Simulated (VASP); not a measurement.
**CoSn: single point with PBE**

CoSn:

```
Co Sn
1.0
     5.22413    0.00000    0.00000
    -2.61206    4.52423    0.00000
     0.00000    0.00000    4.17401
Co Sn
3 3
Direct
  0.00000 0.50000 0.00000
  0.50000 0.50000 0.00000
  0.50000 0.00000 0.00000
  0.66667 0.33333 0.50000
  0.33333 0.66667 0.50000
  0.00000 0.00000 0.00000
```

* Program: VASP 6.6.1
* Task: single point
* Functional: PBE
* Potentials or basis: VASP PAW PBE potentials, release 64 (Co, Sn_d)
* Cutoff: 520 eV
* k mesh: 10 × 10 × 10
* Occupations: gaussian, width 0.05 eV
* Spin: no spin polarisation
* Dipole correction: no
* Further INCAR settings: ALGO = Fast; EDIFF = 1e-07; NBANDS = 44

* Pressure: 5.7 GPa
* Band gap on the k mesh: zero (an odd number of electrons rules out a gap without spin polarisation)

Stress tensor (GPa, compression positive):
```
5.73 0.00 0.00
0.00 5.73 0.00
0.00 0.00 5.62
```

Levels at points of the mesh, in eV from the Fermi level:
```csv
k point,band 30,band 31,band 32,band 33,band 34,band 35,band 36,band 37,band 38,band 39
"(0.00, 0.00, 0.00)",-0.46,-0.44,-0.44,-0.41,-0.41,0.55,0.69,1.44,1.44,3.02
"(0.50, 0.00, 0.00)",-0.97,-0.65,-0.42,-0.42,0.76,1.05,1.77,1.85,2.67,3.44
"(0.00, 0.00, 0.50)",-0.95,-0.95,-0.52,-0.50,-0.50,-0.39,-0.39,-0.15,0.55,1.40
"(0.50, 0.00, 0.50)",-1.24,-0.97,-0.70,-0.50,-0.44,-0.40,-0.11,0.45,1.32,4.13
```

Wall time 3.4 min on 1 thread of Intel(R) Xeon(R) 6975P-C (Granite Rapids) (shared host), peak memory 0.42 GiB.

Caveat: the cell stands under pressure; spin-orbit coupling is left out, which moves the levels of the heavy elements; the run has no spin polarisation. Spin polarisation is off, so any magnetic state and its effect on volume and gap are missing.
